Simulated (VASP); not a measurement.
# ScSi2 (P6/mmm) in VASP: notebook, part 2 of 3

VASP 6.6.1. The steps go on from the part before.

## Step 3: Single point, r2SCAN

This run uses another cell than the first one, of 14.36 Å³/atom.

Contents of POSCAR:

```
ScSi2
1.0
    3.8615168146      0.0000000000      0.0000000000
   -1.9307584073      3.3441716586      0.0000000000
    0.0000000000      0.0000000000      3.3361630520
Sc Si
1 2
Direct
    0.0000000000      0.0000000000      0.0000000000
    0.6666666667      0.3333333333      0.5000000000
    0.3333333333      0.6666666667      0.5000000000
```

Contents of INCAR.step1:

```
PREC     = Accurate       # precision mode
ENCUT    = 520            # plane-wave cutoff, eV
ISMEAR   = -1             # smearing method
SIGMA    = 0.05           # smearing width, eV
LREAL    = False          # projectors in reciprocal space
LASPH    = True           # aspherical terms in the spheres
NELM     = 80             # most SCF steps
NBANDS   = 16             # bands
GGA      = PE             # functional
ALGO     = Normal         # electronic algorithm
EDIFF    = 1E-4           # SCF threshold, eV
LWAVE    = True           # write WAVECAR
LCHARG   = False          # write CHGCAR
```

Contents of INCAR.step2:

```
PREC     = Accurate       # precision mode
ENCUT    = 520            # plane-wave cutoff, eV
EDIFF    = 1E-6           # SCF threshold, eV
ISMEAR   = -1             # smearing method
SIGMA    = 0.05           # smearing width, eV
LREAL    = False          # projectors in reciprocal space
LASPH    = True           # aspherical terms in the spheres
NELM     = 80             # most SCF steps
ALGO     = Normal         # electronic algorithm
ISIF     = 2              # what is computed and relaxed
LWAVE    = False          # write WAVECAR
LCHARG   = False          # write CHGCAR
METAGGA  = R2SCAN         # meta-GGA
LMIXTAU  = True         
NBANDS   = 16             # bands
ISTART   = 1
```

Contents of KPOINTS:

```
regular mesh
0
Gamma
  8 8 7
```

Potentials or basis: VASP PAW PBE potentials, release 64 (Sc_sv, Si).

Started as:

```bash
$ cat potpaw_PBE.64/Sc_sv/POTCAR potpaw_PBE.64/Si/POTCAR > POTCAR
$ cp INCAR.step1 INCAR
$ mpirun -np 1 vasp_std > vasp.out
$ cp INCAR.step2 INCAR
$ mpirun -np 1 vasp_std > vasp.out
```

OUTCAR:

```text
PREC = Accurate
   ENCUT = 520
   EDIFF = 1E-6
   ISMEAR = -1
   LREAL = False
   LASPH = True
   NELM = 80
   ISIF = 2
   METAGGA = R2SCAN
   ISTART = 1

 ion  position               nearest neighbor table
   1  0.000  0.000  0.000-   2 2.78   3 2.78   2 2.78   3 2.78   2 2.78   2 2.78   3 2.78   3 2.78
                             2 2.78   2 2.78   3 2.78   3 2.78
   2  0.667  0.333  0.500-   3 2.23   3 2.23   3 2.23   1 2.78   1 2.78   1 2.78   1 2.78   1 2.78
                             1 2.78
   3  0.333  0.667  0.500-   2 2.23   2 2.23   2 2.23   1 2.78   1 2.78   1 2.78   1 2.78   1 2.78
                             1 2.78

  LATTYP: Found a hexagonal cell.
 ALAT       =     3.8615168146
 C/A-ratio  =     0.8639514502

  Lattice vectors:

 A1 = (   3.8615168146,   0.0000000000,   0.0000000000)
 A2 = (  -1.9307584073,   3.3441716586,   0.0000000000)
 A3 = (   0.0000000000,   0.0000000000,   3.3361630520)

Analysis of symmetry for initial positions (statically):
=====================================================================
 Subroutine PRICEL returns:
 Original cell was already a primitive cell.

 Routine SETGRP: Setting up the symmetry group for a
 hexagonal supercell.

 Subroutine GETGRP returns: Found 24 space group operations
[... 171 lines left out ...]
 fundamental gap:      0.0871357800
 Fermi energy:         9.7919167656

 k-point     1 :       0.0000    0.0000    0.0000
  band No.  band energies     occupation
      1     -41.6053      2.00000
      2     -19.3646      2.00000
      3     -19.3646      2.00000
      4     -19.2572      2.00000
      5      -4.6350      2.00000
      6       5.1818      2.00000
[... 433 lines left out ...]
      3     -19.3922      2.00000
      4     -19.3650      2.00000
      5      -2.1344      2.00000
      6       1.1609      2.00000
[... 8 lines left out ...]
     15      15.1482      0.00000
     16      15.1548      0.00000

 [... further k-points ...]

------------------------ aborting loop because EDIFF is reached ----------------------------------------

  FORCE on cell =-STRESS in cart. coord.  units (eV):
  Direction    XX          YY          ZZ          XY          YZ          ZX
  --------------------------------------------------------------------------------------
  -------------------------------------------------------------------------------------
  Total        5.4397044      5.4397044      5.5373655      0.0000000     -0.0000000     -0.0000000
  in kB      202.2982479    202.2982479    205.9301874      0.0000000     -0.0000000     -0.0000000
  external PRESSURE =     203.5088944 kB  Pullay stress =       0.0000000 kB

 VOLUME and BASIS-vectors are now :
 -----------------------------------------------------------------------------
  energy-cutoff  :      520.00
  volume of cell :       43.08
      direct lattice vectors                 reciprocal lattice vectors
     3.861516815  0.000000000  0.000000000     0.258965595  0.149513856  0.000000000
    -1.930758407  3.344171659  0.000000000     0.000000000  0.299027712  0.000000000
     0.000000000  0.000000000  3.336163052     0.000000000  0.000000000  0.299745541

 POSITION                                       TOTAL-FORCE (eV/Angst)
 -----------------------------------------------------------------------------------
      0.00000      0.00000      0.00000        -0.000000      0.000000      0.000000
      1.93076      1.11472      1.66808        -0.000000      0.000000      0.000000
     -0.00000      2.22945      1.66808         0.000000      0.000000      0.000000
 -----------------------------------------------------------------------------------
    total drift:                                0.000000     -0.000000      0.000000

  FREE ENERGIE OF THE ION-ELECTRON SYSTEM (eV)
  ---------------------------------------------------
  free  energy   TOTEN  =       -29.5898940434 eV

  energy  without entropy=      -29.5738627823  energy(sigma->0) =      -29.58187841
```

OUTCAR.step1:

```text
PREC = Accurate
   ENCUT = 520
   ISMEAR = -1
   LREAL = False
   LASPH = True
   NELM = 80
[... 683 lines left out ...]
      0.00000      0.00000      0.00000         0.000000      0.000000      0.000000
      1.93076      1.11472      1.66808         0.000000      0.000000      0.000000
     -0.00000      2.22945      1.66808        -0.000000     -0.000000      0.000000
 -----------------------------------------------------------------------------------
    total drift:                                0.000000     -0.000000      0.000000

  FREE ENERGIE OF THE ION-ELECTRON SYSTEM (eV)
  ---------------------------------------------------
  free  energy   TOTEN  =       -17.7522969881 eV

  energy  without entropy=      -17.7349713786  energy(sigma->0) =      -17.74363418
```

It took 61 s on 1 thread of Intel Xeon 6975P-C (Granite Rapids), shared host; peak memory 0.18 GiB.

What came out:

```yaml
Free_energy: -29.5899 eV
Pressure: 20.4 GPa
Band_gap_on_the_k_mesh: zero (an odd number of electrons rules out a gap without spin polarisation)
```

Stress tensor (GPa, compression positive):
```
20.23  0.00  0.00
 0.00 20.23  0.00
 0.00  0.00 20.59
```

Caveat: the cell stands under pressure; the PAW data sets were made with another functional, which shifts forces and pressure a little; an odd number of electrons without spin polarisation forces a metal; a magnetic or distorted state may lie lower.

## Step 4: Single point, r2SCAN

This run uses another cell than the first one, of 15.36 Å³/atom.

Contents of POSCAR:

```
ScSi2
1.0
    3.9231235476      0.0000000000      0.0000000000
   -1.9615617738      3.3975246544      0.0000000000
    0.0000000000      0.0000000000      3.4578346675
Sc Si
1 2
Direct
    0.0000000000      0.0000000000      0.0000000000
    0.6666666667      0.3333333333      0.5000000000
    0.3333333333      0.6666666667      0.5000000000
```

Contents of INCAR.step1:

```
PREC = Accurate ; ENCUT = 520
ISMEAR = -1 ; SIGMA = 0.05
LREAL = False ; LASPH = True
NELM = 100 ; NBANDS = 16
GGA = PE ; ALGO = Normal
EDIFF = 1E-4 ; LWAVE = True
LCHARG = False
```

Contents of INCAR.step2:

```
PREC = Accurate ; ENCUT = 520
EDIFF = 1E-6 ; ISMEAR = -1
SIGMA = 0.05 ; LREAL = False
LASPH = True ; NELM = 100
ALGO = Normal ; ISIF = 2
LWAVE = False ; LCHARG = False
METAGGA = R2SCAN ; LMIXTAU = True
NBANDS = 16 ; ISTART = 1
```

KPOINTS is that of step 3.

Potentials or basis: VASP PAW PBE potentials, release 64 (Sc_sv, Si).

Started as:

```bash
$ cat potpaw_PBE.64/Sc_sv/POTCAR potpaw_PBE.64/Si/POTCAR > POTCAR
$ cp INCAR.step1 INCAR
$ mpirun -np 1 vasp_std > vasp.out
$ cp INCAR.step2 INCAR
$ mpirun -np 1 vasp_std > vasp.out
```

OUTCAR:

```text
PREC = Accurate
   ENCUT = 520
   EDIFF = 1E-6
   ISMEAR = -1
   LREAL = False
   LASPH = True
   NELM = 100
   ISIF = 2
   METAGGA = R2SCAN
   ISTART = 1

 ion  position               nearest neighbor table
   1  0.000  0.000  0.000-   2 2.85   3 2.85   2 2.85   3 2.85   3 2.85   3 2.85   2 2.85   2 2.85
                             2 2.85   2 2.85   3 2.85   3 2.85
   2  0.667  0.333  0.500-   3 2.27   3 2.27   3 2.27   1 2.85   1 2.85   1 2.85   1 2.85   1 2.85
                             1 2.85
   3  0.333  0.667  0.500-   2 2.27   2 2.27   2 2.27   1 2.85   1 2.85   1 2.85   1 2.85   1 2.85
                             1 2.85

  LATTYP: Found a hexagonal cell.
 ALAT       =     3.9231235476
 C/A-ratio  =     0.8813983617

  Lattice vectors:

 A1 = (   3.9231235476,   0.0000000000,   0.0000000000)
 A2 = (  -1.9615617738,   3.3975246544,   0.0000000000)
 A3 = (   0.0000000000,   0.0000000000,   3.4578346675)

Analysis of symmetry for initial positions (statically):
=====================================================================
 Subroutine PRICEL returns:
 Original cell was already a primitive cell.

 Routine SETGRP: Setting up the symmetry group for a
 hexagonal supercell.

 Subroutine GETGRP returns: Found 24 space group operations
 (whereof 24 operations were pure point group operations)
 out of a pool of 24 trial point group operations.

The static configuration has the point symmetry D_6h.

Analysis of symmetry for dynamics (positions and initial velocities):
=====================================================================
 Subroutine PRICEL returns:
 Original cell was already a primitive cell.

 Routine SETGRP: Setting up the symmetry group for a
 hexagonal supercell.

 Subroutine GETGRP returns: Found 24 space group operations
 (whereof 24 operations were pure point group operations)
 out of a pool of 24 trial point group operations.

The dynamic configuration has the point symmetry D_6h.

 Subroutine INISYM returns: Found 24 space group operations
 (whereof 24 operations are pure point group operations),
 and found     1 'primitive' translations

----------------------------------------------------------------------------------------

                                     Primitive cell

  volume of cell :      46.0892

  direct lattice vectors                    reciprocal lattice vectors
     3.923123548  0.000000000  0.000000000     0.254898931  0.147165967  0.000000000
    -1.961561774  3.397524654  0.000000000     0.000000000  0.294331933  0.000000000
     0.000000000  0.000000000  3.457834667     0.000000000  0.000000000  0.289198327

  length of vectors
     3.923123548  3.923123548  3.457834667     0.294331933  0.294331933  0.289198327

  position of ions in fractional coordinates (direct lattice)
     0.000000000  0.000000000  0.000000000
     0.666666667  0.333333333  0.500000000
     0.333333333  0.666666667  0.500000000

  ion indices of the primitive-cell ions
   primitive index   ion index
                 1           1
                 2           2
                 3           3

----------------------------------------------------------------------------------------

 KPOINTS: regular mesh

Automatic generation of k-mesh.
 Grid dimensions read from file:
 generate k-points for:    8    8    7

[... 20 lines left out ...]
  0.000000  0.000000  0.000000      1.000000
  0.125000 -0.000000  0.000000      6.000000
  0.250000 -0.000000  0.000000      6.000000
  0.375000 -0.000000  0.000000      6.000000
  0.500000 -0.000000  0.000000      3.000000
  0.125000  0.125000  0.000000      6.000000
[... 16 lines left out ...]
  0.250000 -0.000000  0.285714     12.000000
  0.375000 -0.000000  0.285714     12.000000
 [... further k-points ...]
   k-points           NKPTS =     40   k-points in BZ     NKDIM =     40   number of bands    NBANDS=     16
   number of dos      NEDOS =    301   number of ions     NIONS =      3
   total plane-waves  NPLWV =  25200
   dimension x,y,z NGX =    30 NGY =   30 NGZ =   28
   dimension x,y,z NGXF=    60 NGYF=   60 NGZF=   56
   ions per type =               1   2
   NGX,Y,Z   is equivalent  to a cutoff of  12.71, 12.71, 13.46 a.u.
   NGXF,Y,Z  is equivalent  to a cutoff of  25.43, 25.43, 26.92 a.u.
 SYSTEM =  unknown system
   PREC   = accura    normal or accurate (medium, high low for compatibility)
   ISTART =      1    job   : 0-new  1-cont  2-samecut
   ICHARG =      0    charge: 1-file 2-atom 10-const
   ISPIN  =      1    spin polarized calculation?
   LNONCOLLINEAR =      F non collinear calculations
   LSORBIT =      F    spin-orbit coupling
   LASPH  =      T    aspherical Exc in radial PAW
   ENCUT  =  520.0 eV  38.22 Ry    6.18 a.u.   7.29  7.29  6.43*2*pi/ulx,y,z
   NELM   =    100;   NELMIN=  2; NELMDL=  0     # of ELM steps
   EDIFF  = 0.1E-05   stopping-criterion for ELM
   LREAL  =      F    real-space projection
   EDIFFG = 0.1E-04   stopping-criterion for IOM
   NSW    =      0    number of steps for IOM
   IBRION =     -1    ionic relax: 0-MD 1-quasi-New 2-CG
   NFREE  =      0    steps in history (QN), initial steepest desc. (CG)
   ISIF   =      2    stress and relaxation
   ISYM   =      2    0-nonsym 1-usesym 2-fastsym
   POTIM  = 0.5000    time-step for ionic-motion
   TEBEG  =    0.0;   TEEND  =   0.0 temperature during run
   PSTRESS=    0.0 pullay stress
   NELECT =      19.0000    total number of electrons
   NUPDOWN=      -1.0000    fix difference up-down
   EMIN   =  10.00;   EMAX   =-10.00  energy-range for DOS
   EFERMI =   0.00;   METHOD = LEGACY
   ISMEAR =    -1;   SIGMA  =   0.05  broadening in eV -4-tet -1-fermi 0-gaus
   EFERMI_NEDOS =   21; number of points for ismear=-14 and -15
   IALGO  =     38    algorithm
   IMIX   =      4    mixing-type and parameters
     AMIX     =   0.40;   BMIX     =  1.00
     AMIX_MAG =   1.60;   BMIX_MAG =  1.00
  volume/ion in A,a.u.               =      15.36       103.68
  Fermi-wavevector in a.u.,A,eV,Ry     =   1.218409  2.302459 20.198127  1.484520
  Thomas-Fermi vector in A             =   2.353696
   LORBIT       =      0    0 simple, 1 ext, 2 COOP (PROOUT), +10 PAW based schemes
   METAGGA = R2SCAN    functional components
   LHFCALC =     F    Hartree Fock is set to
   AEXX    =    0.0000 exact exchange contribution
   IVDW    =     0    specifies the selected vdW correction
   LEPSILON=     F    determine dielectric tensor
   LRPA    =     F    only Hartree local field effects (RPA)
 non-spin polarized calculation
  energy-cutoff  :      520.00
  volume of cell :       46.09
 maximum number of plane-waves:      1253
 NGX is ok and might be reduce to    30

 number of electron      19.0000002 magnetization

 Free energy of the ion-electron system (eV)
  ---------------------------------------------------
  ext. energy  EPLUGINS =         0.00000000
  ---------------------------------------------------
  free energy    TOTEN  =       -29.87463084 eV

  energy without entropy =      -29.85383315  energy(sigma->0) =      -29.86423199

 E-fermi :   9.0415     XC(G=0): -11.8757

 val. band max:        9.0394725243   @ k =   0.1250   0.1250   0.4286
 cond. band min:       9.0663451282   @ k =   0.2500   0.1250   0.2857
 fundamental gap:      0.0268726039
 Fermi energy:         9.0414689614

 k-point     1 :       0.0000    0.0000    0.0000
  band No.  band energies     occupation
      1     -42.6235      2.00000
      2     -20.3516      2.00000
      3     -20.3516      2.00000
      4     -20.2688      2.00000
      5      -4.9629      2.00000
      6       4.7293      2.00000
[... 433 lines left out ...]
      3     -20.3598      2.00000
      4     -20.3539      2.00000
      5      -2.6257      2.00000
      6       0.6275      2.00000
[... 8 lines left out ...]
     15      13.9588      0.00000
     16      14.2736      0.00000

 [... further k-points ...]

------------------------ aborting loop because EDIFF is reached ----------------------------------------

  FORCE on cell =-STRESS in cart. coord.  units (eV):
  Direction    XX          YY          ZZ          XY          YZ          ZX
  --------------------------------------------------------------------------------------
  -------------------------------------------------------------------------------------
  Total        2.9298525      2.9298525      3.0152327      0.0000000      0.0000000      0.0000000
  in kB      101.8491745    101.8491745    104.8172071      0.0000000      0.0000000      0.0000000
  external PRESSURE =     102.8385187 kB  Pullay stress =       0.0000000 kB

 VOLUME and BASIS-vectors are now :
 -----------------------------------------------------------------------------
  energy-cutoff  :      520.00
  volume of cell :       46.09
      direct lattice vectors                 reciprocal lattice vectors
     3.923123548  0.000000000  0.000000000     0.254898931  0.147165967  0.000000000
    -1.961561774  3.397524654  0.000000000     0.000000000  0.294331933  0.000000000
     0.000000000  0.000000000  3.457834667     0.000000000  0.000000000  0.289198327

 POSITION                                       TOTAL-FORCE (eV/Angst)
 -----------------------------------------------------------------------------------
      0.00000      0.00000      0.00000         0.000000      0.000000      0.000000
      1.96156      1.13251      1.72892        -0.000000      0.000000     -0.000000
     -0.00000      2.26502      1.72892         0.000000     -0.000000      0.000000
 -----------------------------------------------------------------------------------
    total drift:                                0.000000     -0.000000      0.000000

  FREE ENERGIE OF THE ION-ELECTRON SYSTEM (eV)
  ---------------------------------------------------
  free  energy   TOTEN  =       -29.8746308378 eV

  energy  without entropy=      -29.8538331464  energy(sigma->0) =      -29.86423199
```

Run time: 54 s. Hardware: 1 thread of Intel Xeon 6975P-C (Granite Rapids), shared host; peak memory 0.18 GiB.

Results:

```yaml
Free_energy: -29.8746 eV
Pressure: 10.3 GPa
Band_gap_on_the_k_mesh: zero (an odd number of electrons rules out a gap without spin polarisation)
```

Levels at points of the mesh, in eV from the Fermi level:
| k point | band 6 | band 7 | band 8 | band 9 | band 10 | band 11 | band 12 | band 13 |
| --- | --- | --- | --- | --- | --- | --- | --- | --- |
| (0.00, 0.00, 0.00) | -4.31 | -4.31 | -1.68 | -1.44 | -1.00 | 0.49 | 0.49 | 2.02 |
| (0.50, 0.00, 0.00) | -10.17 | -4.98 | -3.22 | -1.79 | 1.40 | 1.86 | 2.04 | 2.24 |

Caveat: the cell stands under pressure; the PAW data sets were made with another functional, which shifts forces and pressure a little; an odd number of electrons without spin polarisation forces a metal; a magnetic or distorted state may lie lower.

[end of part 2 of 3]

The gap in the log of VASP goes by the Fermi energy; the results here count the filled bands.